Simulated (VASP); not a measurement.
CoSi2, 3 atoms in the cell. It takes space group Fm-3m (No. 225, cubic). Conventional cell: a = 5.320 Å, b = 5.320 Å, c = 5.320 Å, α = 90.00°, β = 90.00°, γ = 90.00°. Within 3.0 Å of Co (site symmetry m-3m) lie 8 Si at 2.30 Å. Si (site symmetry -43m) has 4 Co at 2.30 Å and 6 Si at 2.66 Å within 3.0 Å. 

| Property | Result |
| --- | --- |
| Program | VASP 6.6.1 |
| Task | single point |
| Functional | PBE |
| Potentials or basis | VASP PAW PBE potentials, release 64 (Co, Si) |
| Cutoff | 600 eV |
| k mesh | 14 × 14 × 14 |
| Occupations | gaussian, width 0.1 eV |
| Spin | no spin polarisation |
| Dipole correction | no |
| Further INCAR settings | ALGO = Normal; EDIFF = 1e-06; NBANDS = 16 |

Potentials or basis: VASP PAW PBE potentials, release 64 (Co, Si).

Run with:

```bash
$ cat potpaw_PBE.64/Co/POTCAR potpaw_PBE.64/Si/POTCAR > POTCAR
$ mpirun -np 1 vasp_std > vasp.out
```

Hardware: 1 thread of Intel Xeon 8481C, with other jobs on the host.

Q: Estimate the wall time of this run.

A: It took 120 s on 1 thread of Intel Xeon 8481C, with other jobs on the host, peak memory 0.22 GiB. Counts: scf iterations 13, k points 104.
